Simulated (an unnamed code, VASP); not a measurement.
# Two plane-wave programs on TaC

```
Ta C
1.0
     0.00000    2.22222    2.22222
     2.22222    0.00000    2.22222
     2.22222    2.22222    0.00000
Ta C
1 1
Cartesian
  0.0000 0.0000 0.0000
  2.2222 2.2222 2.2222
```

Alike in both runs: functional PBE; dispersion D3(BJ); k mesh 16 × 16 × 16; occupations gaussian, width 0.1 eV; no spin polarisation.

The unnamed code relaxed the structure, and its values are those at the end. VASP's run is a single point on that final structure, the one shown.

|  | VASP | unnamed code |
| --- | --- | --- |
| version | VASP 6.6.1 | unnamed code |
| potentials or method | VASP PAW PBE potentials, release 64 (Ta_pv, C) | scalar-relativistic, plane waves, PAW |
| plane-wave cutoff (eV) | 600 | 420 |
| valence electrons in the cell | 15 | 17 |

VASP gave:

```
gap on the k mesh at the Fermi level (eV) : none
pressure (GPa)                            : 0.6
```

**Question.** Which values does the unnamed code return?

**Answer.** gap on the k mesh at the Fermi level (eV): none; pressure (GPa): 0.0.

A gap of «none» marks a metal or a gap that the smearing closes. VASP's potentials hold 15 valence electrons a cell and the unnamed code's 17, so a difference there can come from the potentials and not from the codes.

Spin-orbit coupling is off throughout.

How long it took:

- unnamed code: 3.4 s of wall time on 4 threads of an Arm Neoverse V1, started by `dft run input.yaml --threads 4 --pin off --max-ram 10240MiB --backend cpu --events-out ev --progress --plain --runs-dir out`.

Each run was timed once on a host shared with other jobs, which can slow it. The unnamed code's time covers its whole relaxation, of 4 steps. The unnamed code was a development build.
